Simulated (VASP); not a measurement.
# YHf7O15 (a cell with a defect) in VASP: notebook

Runs on YHf7O15 (a cell with a defect). Level: PBE. Tasks: single point.

Everything below comes from runs of VASP 6.6.1. Logs are shortened: lines on timing, memory, paths and dates and some standing lists are left out, and cuts for length are marked.

## (1) The cell of the first run

The cell holds a defect, 23 atoms: a = 7.192 Å, b = 7.352 Å, c = 7.330 Å, α = 58.66°, β = 60.82°, γ = 60.52°.

## (2) Single point, PBE, collinear spin

INCAR reads:

```
SYSTEM = YHf7O15
PREC     = Accurate       ! precision mode
ENCUT    = 520            ! plane-wave cutoff, eV
EDIFF    = 1E-6           ! SCF threshold, eV
ISMEAR   = -1             ! smearing method
SIGMA    = 0.01           ! smearing width, eV
LREAL    = .False.        ! projectors in reciprocal space
LASPH    = .True.         ! aspherical terms in the spheres
NELM     = 200            ! most SCF steps
ALGO     = Normal         ! electronic algorithm
ISIF     = 2              ! what is computed and relaxed
LWAVE    = .False.        ! write WAVECAR
LCHARG   = .False.        ! write CHGCAR
ISPIN    = 2              ! spin polarisation
MAGMOM   = 0.01 0.02 0.03 0.06 0 0.01 0.01 0.01 0 0 0.01 0 0.01 0 0 0.02 0 0 0 0.01 0.01 0 0 ! initial moments
LORBIT   = 11             ! projections on sites
NUPDOWN  = 1.0            ! fixed moment
LMAXMIX  = 4              ! l up to which the mixer works
GGA      = PE             ! functional
NBANDS   = 106            ! bands
GGA_COMPAT= .False.
```

KPOINTS reads:

```
regular mesh
0
Gamma
  1 1 1
  0 0 0
```

POSCAR reads:

```
YHf7O15
1.0
    0.0000000000      5.0697034800      5.1017273300
    5.2943205200      0.0000000000      5.1017273300
    5.2943205200      5.0697034800      0.0000000000
Hf Y O
7 1 15
Direct
    0.2425743422      0.0223845457      0.0071678774
    0.2657890239      0.4889965127      0.9949969423
    0.8012960059      0.9996307010      0.4841298628
    0.2565974579      0.0312550487      0.4613397971
    0.7328590502      0.5479373501     -0.0149048317
    0.2654106112      0.5191965897      0.4542484408
    0.7432942471      0.9965554991      0.9988253926
    0.7544496373      0.4921526581      0.5313979523
    0.0010837270      0.3000513397      0.0901454744
    0.5795409288      0.7730905534      0.3048009302
    0.3674766002      0.4484988000      0.7019324927
    0.9057057223      0.9451781822      0.1874132386
    0.1411593309      0.3851024284      0.3507982382
    0.6000763760      0.9151280832      0.8364632617
    0.3580848906      0.6643872375      0.0918506942
    0.8949555120      0.1194548367      0.6171031380
    0.1545186920      0.8618833351      0.3914499255
    0.6552576605      0.3626162211      0.9055125170
    0.3903275393      0.1429124447      0.1079775411
    0.9031113963      0.6180198790      0.6380266665
    0.2212303224      0.0939203895      0.7196136577
   -0.0293755375      0.7085372754      0.9454149111
    0.5857479355      0.3080573788      0.3532939668
```

Potentials or basis: VASP PAW PBE potentials, release 64 (Hf_pv, Y_sv, O).

Launch:

```sh
> cat potpaw_PBE.64/Hf_pv/POTCAR potpaw_PBE.64/Y_sv/POTCAR potpaw_PBE.64/O/POTCAR > POTCAR
> mpirun -np 1 vasp_gam > vasp.out
```

OUTCAR:

```text
SYSTEM = YHf7O15
   PREC = Accurate
   ENCUT = 520
   EDIFF = 1E-6
   ISMEAR = -1
   LREAL = .False.
   LASPH = .True.
   NELM = 200
   ISIF = 2
   ISPIN = 2
   LORBIT = 11
   NUPDOWN = 1.0
   GGA = PE

 ion  position               nearest neighbor table
   1  0.243  0.022  0.007-  21 1.96   9 2.08  15 2.16  14 2.17  19 2.20  17 2.29  12 2.32   3 3.38
                             4 3.41   6 3.43   2 3.47   7 3.48   5 3.54   7 3.72   6 3.79   5 3.79
   2  0.266  0.489  0.995-  22 2.00  11 2.04  19 2.06  13 2.12  15 2.21  18 2.33   9 2.52   4 3.32
                             1 3.47   6 3.49   8 3.50   5 3.56   7 3.56   5 3.67   7 3.77   6 3.85
   3  0.801  1.000  0.484-  23 2.05  16 2.07  17 2.11  12 2.11  14 2.17  20 2.27   9 2.78   4 3.31
                             1 3.38   5 3.45   6 3.49   7 3.58   8 3.65   8 3.73   5 3.79   7 3.79
   4  0.257  0.031  0.461-  21 2.05  17 2.07  19 2.11  13 2.11  16 2.17  10 2.38   3 3.31   2 3.32
                             1 3.41   7 3.50   8 3.57   6 3.59   6 3.76   8 3.81   7 3.86   2 3.87
   5  0.733  0.548  0.985-   9 2.04  18 2.10  20 2.11  14 2.19  15 2.23  22 2.36  23 2.37   7 3.39
                             6 3.44   3 3.45   8 3.48   1 3.54   2 3.56   2 3.67   3 3.79   1 3.79
   6  0.265  0.519  0.454-  11 2.01  23 2.07  17 2.09  13 2.16  15 2.16  20 2.21  21 2.78   1 3.43
                             5 3.44   2 3.49   3 3.49   8 3.53   4 3.59   8 3.72   4 3.76   1 3.79
   7  0.743  0.997  0.999-  12 2.00  22 2.03  19 2.11  10 2.15  18 2.22  16 2.28  14 2.32   5 3.39
                             8 3.47   1 3.48   4 3.50   2 3.56   3 3.58   1 3.72   8 3.74   2 3.77
   8  0.754  0.492  0.531-  10 2.13  18 2.23  16 2.24  20 2.27  13 2.33  11 2.55   7 3.47   5 3.48
                             2 3.50   6 3.53   4 3.57   3 3.65   6 3.72   3 3.73   7 3.74   4 3.81
   9  0.001  0.300  0.090-   5 2.04   1 2.08   2 2.52   3 2.78
  10  0.580  0.773  0.305-   8 2.13   7 2.15   4 2.38
  11  0.367  0.448  0.702-   6 2.01   2 2.04   8 2.55
  12  0.906  0.945  0.187-   7 2.00   3 2.11   1 2.32
  13  0.141  0.385  0.351-   4 2.11   2 2.12   6 2.16   8 2.33
  14  0.600  0.915  0.836-   1 2.17   3 2.17   5 2.19   7 2.32
  15  0.358  0.664  0.092-   1 2.16   6 2.16   2 2.21   5 2.23
  16  0.895  0.119  0.617-   3 2.07   4 2.17   8 2.24   7 2.28
  17  0.155  0.862  0.391-   4 2.07   6 2.09   3 2.11   1 2.29
  18  0.655  0.363  0.906-   5 2.10   7 2.22   8 2.23   2 2.33
  19  0.390  0.143  0.108-   2 2.06   4 2.11   7 2.11   1 2.20
  20  0.903  0.618  0.638-   5 2.11   6 2.21   8 2.27   3 2.27
  21  0.221  0.094  0.720-   1 1.96   4 2.05   6 2.78
  22  0.971  0.709  0.945-   2 2.00   7 2.03   5 2.36
  23  0.586  0.308  0.353-   3 2.05   6 2.07   5 2.37

  LATTYP: Found a face centered orthorhombic cell.
 ALAT       =    10.1394069600
 B/A-ratio  =     1.0063167107
 C/A-ratio  =     1.0443057549

  Lattice vectors:

 A1 = (  -5.2943205200,   0.0000000000,  -5.1017273300)
 A2 = (  -5.2943205200,   5.0697034800,   0.0000000000)
 A3 = (   0.0000000000,   5.0697034800,  -5.1017273300)

Analysis of symmetry for initial positions (statically):
=====================================================================
 Subroutine PRICEL returns:
 Original cell was already a primitive cell.

 Routine SETGRP: Setting up the symmetry group for a
 face centered orthorhombic supercell.

 Subroutine GETGRP returns: Found  1 space group operations
 (whereof  1 operations were pure point group operations)
 out of a pool of  8 trial point group operations.

The static configuration has the point symmetry C_1 .

Analysis of symmetry for dynamics (positions and initial velocities):
=====================================================================
 Subroutine PRICEL returns:
 Original cell was already a primitive cell.

 Routine SETGRP: Setting up the symmetry group for a
 face centered orthorhombic supercell.

 Subroutine GETGRP returns: Found  1 space group operations
 (whereof  1 operations were pure point group operations)
[... 44 lines left out ...]

 E-fermi :   3.3415     XC(G=0): -11.3951

 val. band max:        5.4445823388   @ k =   0.0000   0.0000   0.0000
 cond. band min:       6.2267887564   @ k =   0.0000   0.0000   0.0000
 fundamental gap:      0.7822064176
 Fermi energy:         5.7473434778

 spin component 1

 k-point     1 :       0.0000    0.0000    0.0000
  band No.  band energies     occupation
      1     -36.7833      1.00000
      2     -26.7089      1.00000
      3     -26.6435      1.00000
      4     -26.5446      1.00000
      5     -26.4829      1.00000
      6     -26.4614      1.00000
[... 89 lines left out ...]
     96       8.7982      0.00000
     97       8.8771      0.00000
 Fermi energy:         3.3414583542

 spin component 2

 k-point     1 :       0.0000    0.0000    0.0000
  band No.  band energies     occupation
      1     -36.7700      1.00000
      2     -26.6653      1.00000
      3     -26.5500      1.00000
      4     -26.5297      1.00000
      5     -26.4607      1.00000
      6     -26.4486      1.00000
[... 89 lines left out ...]
     96       8.8904      0.00000
     97       9.0098      0.00000
 [bands above 97 left out]

------------------------ aborting loop because EDIFF is reached ----------------------------------------

  FORCE on cell =-STRESS in cart. coord.  units (eV):
  Direction    XX          YY          ZZ          XY          YZ          ZX
  --------------------------------------------------------------------------------------
  -------------------------------------------------------------------------------------
  Total       -3.7057310      5.3548819      5.7869820     -1.2782867     -2.4014442      2.3224514
  in kB      -21.6792596     31.3271186     33.8549897     -7.4782302    -14.0489238     13.5868004
  external PRESSURE =      14.5009496 kB  Pullay stress =       0.0000000 kB

 VOLUME and BASIS-vectors are now :
 -----------------------------------------------------------------------------
  energy-cutoff  :      520.00
  volume of cell :      273.87
      direct lattice vectors                 reciprocal lattice vectors
     0.000000000  5.069703480  5.101727330    -0.094440825  0.098625097  0.098006022
     5.294320520  0.000000000  5.101727330     0.094440825 -0.098625097  0.098006022
     5.294320520  5.069703480  0.000000000     0.094440825  0.098625097 -0.098006022

 POSITION                                       TOTAL-FORCE (eV/Angst)
 -----------------------------------------------------------------------------------
      0.15646      1.26612      1.35175         0.025129      0.051906     -0.004907
      7.85674      6.39181      3.85071        -0.053989      0.046086     -0.120561
      7.85550      6.51673      9.18784        -0.019055      0.089541      0.104362
      2.60796      3.63973      1.46854         0.054934     -0.209819      0.017856
      8.11637      8.70952      6.53427        -0.071814     -0.036672      0.013941
      5.15373      3.64846      4.00285        -0.023641     -0.052142      0.063578
[... 15 lines left out ...]
      8.75655      9.71375      8.56663         0.042898      0.038512     -0.017011
      3.50141      4.76066      4.55995         0.040693      0.016872     -0.016807
 -----------------------------------------------------------------------------------
    total drift:                               -0.000364     -0.000524      0.000090

  FREE ENERGIE OF THE ION-ELECTRON SYSTEM (eV)
  ---------------------------------------------------
  free  energy   TOTEN  =      -227.4742715580 eV

  energy  without entropy=     -227.4742715580  energy(sigma->0) =     -227.47427156

 total charge

# of ion       s       p       d       f       tot
--------------------------------------------------
    1        0.310   6.596   1.495   0.000   8.402
    2        0.320   6.610   1.521   0.000   8.451
    3        0.313   6.581   1.468   0.000   8.363
    4        0.312   6.553   1.488   0.000   8.353
    5        0.300   6.548   1.407   0.000   8.255
    6        0.318   6.591   1.478   0.000   8.387
[... 15 lines left out ...]
   22        1.565   3.531   0.000   0.000   5.096
   23        1.560   3.512   0.000   0.000   5.072
--------------------------------------------------
tot         27.824 105.559  11.413   0.161 144.957

 magnetization (x)

# of ion       s       p       d       f       tot
--------------------------------------------------
    1        0.002   0.002   0.022   0.000   0.026
    2        0.008   0.012   0.033   0.000   0.054
    3        0.013   0.016   0.049   0.000   0.077
    4        0.023   0.032   0.103   0.000   0.158
    5        0.003   0.002   0.004   0.000   0.009
    6        0.012   0.001   0.029   0.000   0.042
[... 15 lines left out ...]
   22        0.001   0.000   0.000   0.000   0.002
   23        0.002  -0.004   0.000   0.000  -0.002
--------------------------------------------------
tot          0.115   0.087   0.269   0.005   0.476
```

Run time: 2.8 min. Hardware: 1 thread of Intel Xeon (Emerald Rapids), shared host; peak memory 0.56 GiB.

What came out:

```yaml
Free_energy: -227.4743 eV
Pressure: 1.5 GPa
Largest_force: 0.218 eV/Å
Net_moment: 1.00 μB per cell
Site_moments: Hf +0.03, +0.05, +0.08, +0.16, +0.01, +0.04, +0.02; Y +0.04; O +0.00, +0.01, -0.00 (each value once) μB
Valence_electrons_inside_the_program's_atomic_spheres: Hf 8.40, 8.45, 8.36, 8.35, 8.26, 8.39, 8.42; Y 9.89; O 5.07, 5.04, 5.08, 5.12, 5.09, 5.11, 5.15, 5.17, 5.10 (each value once)
```

Forces on the atoms (eV/Å):
```
Hf   0.025  0.052 -0.005
Hf  -0.054  0.046 -0.121
Hf  -0.019  0.090  0.104
Hf   0.055 -0.210  0.018
Hf  -0.072 -0.037  0.014
Hf  -0.024 -0.052  0.064
Hf  -0.002  0.007 -0.080
Y   -0.013  0.007 -0.023
O   -0.061 -0.058  0.019
O    0.021 -0.072  0.095
O    0.073 -0.056 -0.027
O    0.039 -0.056 -0.001
O   -0.093  0.081  0.082
O   -0.008  0.025 -0.014
O    0.023  0.033 -0.010
O   -0.090  0.020 -0.065
O    0.021 -0.019 -0.009
O    0.066  0.039 -0.026
O    0.007  0.005  0.002
O    0.078  0.051  0.053
O   -0.055  0.047 -0.038
O    0.043  0.039 -0.017
O    0.041  0.017 -0.017
```

Stress tensor (GPa, compression positive):
```
-2.17 -0.75  1.36
-0.75  3.13 -1.40
 1.36 -1.40  3.39
```

Caveat: the k points lie up to 1.06 Å⁻¹ apart, too coarse for converged energies, forces and pressures; spin-orbit coupling is left out, which moves the levels of the heavy elements; the total moment is fixed, so each spin has its own Fermi level and the state may be an excited one.

## (3) Single point, PBE, collinear spin

INCAR reads:

```
ALGO = Normal
EDIFF = 1E-6
ENCUT = 520
GGA = PE
GGA_COMPAT = False
ISIF = 2
ISMEAR = -1
ISPIN = 2
LASPH = True
LCHARG = False
LMAXMIX = 4
LORBIT = 11
LREAL = False
LWAVE = False
MAGMOM = 0.01 0.02 0.03 0.06 0 0.01 0.01 0.01 0 0 0.01 0 0.01 0 0 0.02 0 0 0 0.01 0.01 0 0
NBANDS = 106
NELM = 200
NUPDOWN = 1.0
PREC = Accurate
SIGMA = 0.01
```

KPOINTS reads:

```
k-points
0
Gamma
  1 1 1
```

POSCAR reads:

```
YHf7O15
1.0
    0.0000000000      5.0697034800      5.1017273300
    5.2943205200      0.0000000000      5.1017273300
    5.2943205200      5.0697034800      0.0000000000
Hf Y O
7 1 15
Direct
    0.2436321116      0.0166089625      0.0115413921
    0.2690999941      0.4782190516      0.9929755938
    0.7973248942      0.9880072905      0.4799302797
    0.2419372921      0.0458654275      0.4677519460
    0.7337945310      0.5445711240     -0.0138386175
    0.2674115640      0.5157188822      0.4521752944
    0.7503129499      1.0054276887      0.9811843724
    0.7569649035      0.4955924337      0.5208617042
    0.0075742934      0.3023554417      0.0923207008
    0.5508972138      0.8343445961      0.4502721879
    0.3733665115      0.4411505592      0.6980995065
    0.9178913681      0.9475260454      0.1721662698
    0.1343448688      0.3912204596      0.3437189883
    0.6006020105      0.9064238462      0.8371570279
    0.3580377835      0.6596700758      0.0861937201
    0.8790900928      0.1177920750      0.6192500035
    0.1608865262      0.8583951139      0.3917116704
    0.6527240438      0.3642477903      0.8991116861
    0.4023567219      0.1213235587      0.1133193941
    0.9100344845      0.6109619346      0.6379911606
    0.2047455674      0.1120138154      0.7229116454
   -0.0217402805      0.7127852486      0.9408932484
    0.5818016443      0.2960010508      0.3497481038
```

Potentials or basis: VASP PAW PBE potentials, release 64 (Hf_pv, Y_sv, O).

Launch:

```sh
> cat potpaw_PBE.64/Hf_pv/POTCAR potpaw_PBE.64/Y_sv/POTCAR potpaw_PBE.64/O/POTCAR > POTCAR
> mpirun -np 1 vasp_gam > vasp.out
```

It took 4.1 min on 1 thread of Intel Xeon 8481C, shared host; peak memory 0.56 GiB.

It converged, with:

| Quantity | Value |
| --- | --- |
| Free energy | -228.0581 eV |
| Pressure | 1.6 GPa |
| Largest force | 1.119 eV/Å |
| Net moment | 1.00 μB per cell |
| Site moments | Hf +0.01, +0.03, +0.12, +0.06, +0.08 (each value once); Y +0.06; O +0.00, -0.00, +0.01, +0.02 (each value once) μB |
| Valence electrons inside the program's atomic spheres | Hf 8.41, 8.43, 8.27, 8.58, 8.24, 8.39, 8.36; Y 9.89; O 5.06, 5.07, 5.08, 5.09, 5.15, 5.10, 5.12, 5.13 (each value once) |

Forces on the atoms (eV/Å):
```
Hf   0.000  0.045 -0.036
Hf  -0.140  0.018 -0.131
Hf  -0.110  0.008 -0.004
Hf   0.084 -0.130  0.051
Hf  -0.111 -0.079 -0.009
Hf  -0.064 -0.051  0.028
Hf  -0.087 -0.097  0.085
Y   -0.056 -0.064  0.021
O   -0.058 -0.027  0.058
O    1.034  0.405  0.136
O   -0.012 -0.066 -0.047
O   -0.041 -0.064  0.084
O   -0.131  0.009  0.055
O   -0.070  0.020 -0.060
O   -0.034  0.000 -0.027
O   -0.109 -0.026 -0.131
O   -0.038 -0.013 -0.004
O    0.017  0.002 -0.046
O   -0.092  0.049 -0.035
O    0.010  0.062  0.059
O    0.040 -0.028 -0.015
O    0.027  0.045  0.051
O   -0.059 -0.018 -0.085
```

Stress tensor (GPa, compression positive):
```
-0.22 -2.00  0.78
-2.00  1.28 -2.78
 0.78 -2.78  3.86
```

Caveat: the k points lie up to 1.06 Å⁻¹ apart, too coarse for converged energies, forces and pressures; spin-orbit coupling is left out, which moves the levels of the heavy elements; the total moment is fixed, so each spin has its own Fermi level and the state may be an excited one.

## (4) Single point, PBE

INCAR reads:

```
ALGO     = Normal         # electronic algorithm
EDIFF    = 1E-6           # SCF threshold, eV
ENCUT    = 520            # plane-wave cutoff, eV
GGA      = PE             # functional
GGA_COMPAT= False        
ISIF     = 2              # what is computed and relaxed
ISMEAR   = -1             # smearing method
LASPH    = True           # aspherical terms in the spheres
LCHARG   = True           # write CHGCAR
LELF     = True           # ELF
LREAL    = False          # projectors in reciprocal space
LVHAR    = True         
LWAVE    = False          # write WAVECAR
NBANDS   = 102            # bands
NELECT   = 170.0        
NELM     = 120            # most SCF steps
PREC     = Accurate       # precision mode
SIGMA    = 0.01           # smearing width, eV
```

KPOINTS is that of step 3.

POSCAR reads:

```
YHf7O15
1.0
    0.0000000000      5.0697034800      5.1017273300
    5.2943205200      0.0000000000      5.1017273300
    5.2943205200      5.0697034800      0.0000000000
Hf Y O
7 1 15
Direct
    0.2420772322      0.0129211078      0.0146618464
    0.2637455214      0.4897171299      0.9993192763
    0.7913926664      1.0013201558      0.4908278866
    0.2325035418      0.0441864710      0.4634807528
    0.7309703660      0.5493461969     -0.0074742061
    0.2591633022      0.5326234278      0.4541371924
    0.7365591013      0.9958890341      1.0026331483
    0.7479802261      0.4944966038      0.5300018148
    0.0042049540      0.2987279352      0.0774893702
    0.5794899626      0.7604026969      0.2896293099
    0.3661066492      0.4815245001      0.6918313586
    0.8874470611      0.9448519614      0.1994742986
    0.1357983114      0.3846744282      0.3614794900
    0.5937644783      0.9197595696      0.8366189807
    0.3507020255      0.6614410520      0.1029367345
    0.8865003512      0.1252505062      0.6152498064
    0.1437513971      0.8735538536      0.3855266979
    0.6463957733      0.3705511673      0.9070071094
    0.3840665936      0.1453823215      0.1096806266
    0.8950544366      0.6258912153      0.6386776703
    0.2454058919      0.0307390113      0.7302781928
   -0.0320516216      0.7093218433      0.9452158763
    0.5772454548      0.3092960452      0.3647982010
```

Launch:

```sh
> cat potpaw_PBE.64/Hf_pv/POTCAR potpaw_PBE.64/Y_sv/POTCAR potpaw_PBE.64/O/POTCAR > POTCAR
> mpirun -np 1 vasp_gam > vasp.out
```

It took 97 s on 1 thread of Intel Xeon 8481C, shared host; peak memory 0.41 GiB.

Results (log left out):

| Property | Result |
| --- | --- |
| Free energy | -233.2610 eV |
| Largest force | 0.199 eV/Å |

Forces on the atoms (eV/Å):
```
Hf   0.003  0.086 -0.022
Hf  -0.050  0.046 -0.077
Hf  -0.035  0.101  0.104
Hf   0.045 -0.193 -0.017
Hf  -0.075 -0.029  0.022
Hf  -0.017 -0.069  0.101
Hf  -0.034  0.011 -0.105
Y   -0.016  0.016 -0.002
O   -0.056 -0.062 -0.007
O    0.004 -0.072  0.098
O    0.061 -0.056 -0.060
O    0.049 -0.060 -0.013
O   -0.095  0.077  0.065
O    0.003  0.022 -0.011
O    0.042  0.023 -0.009
O   -0.115  0.031 -0.055
O    0.013 -0.019 -0.009
O    0.081  0.035 -0.028
O    0.018  0.001  0.003
O    0.076  0.046  0.061
O    0.008  0.002 -0.007
O    0.057  0.044 -0.014
O    0.033  0.018 -0.016
```

Levels at points of the mesh, in eV from the Fermi level:
```
           k point  band 82  band 83  band 84  band 85  band 86  band 87  band 88  band 89
(0.00, 0.00, 0.00)    -0.83    -0.72    -0.54    -0.32     2.63     4.06     4.35     4.61
```

Caveat: the k points lie up to 1.06 Å⁻¹ apart, too coarse for converged energies, forces and pressures; the cell carries a net charge on a neutralising background, which shifts energy and pressure; the cell is charged against a uniform background, so pressure and absolute levels hang on convention; spin-orbit coupling is left out, which moves the levels of the heavy elements.
